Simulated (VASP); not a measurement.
Here is a VASP 6.6.1 calculation.

Contents of INCAR:

```
SYSTEM = La2O3
ALGO = Normal ; EDIFF = 1E-6
ENCUT = 520 ; GGA = PS
ISIF = 2 ; ISMEAR = 0
LASPH = .True. ; LCHARG = .False.
LREAL = .False. ; LWAVE = .False.
NBANDS = 28 ; NELM = 60
PREC = Accurate ; SIGMA = 0.01
```

Contents of KPOINTS:

```
k-points
0
Gamma
  3 3 6
  0 0 0
```

File POSCAR:

```
La2O3
1.0
    6.3028536465      0.0000000000      0.0000000000
   -3.1514268232      5.4584313742      0.0000000000
    0.0000000000      0.0000000000      3.2520062971
La O
2 3
Direct
    0.3333333333      0.6666666667      0.5000000000
    0.6666666667      0.3333333333      0.5000000000
    0.4999791424      0.4999791424      0.0000000000
    0.0000000000      0.5000208576      0.0000000000
    0.5000208576      0.0000000000      0.0000000000
```

Potentials or basis: VASP PAW PBE potentials, release 64 (La, O).

Run with:

```sh
$ cat potpaw_PBE.64/La/POTCAR potpaw_PBE.64/O/POTCAR > POTCAR
$ mpirun -np 1 vasp_std > vasp.out
```

(1) Predict the pressure.

(2) Estimate the band gap on the k mesh.

Answers

(1) -0.1 GPa.

(2) 1.39 eV (least direct gap 1.93 eV).

Caveat: the PAW data sets were made with another functional, which shifts forces and pressure a little; spin-orbit coupling is left out, which moves the levels of the heavy elements.

Timing: the PBEsol single point behind this (5 atoms in its input) took 24 s (wall time) on one MPI rank of Intel Xeon 6975P-C (Granite Rapids). The host was shared with other jobs.
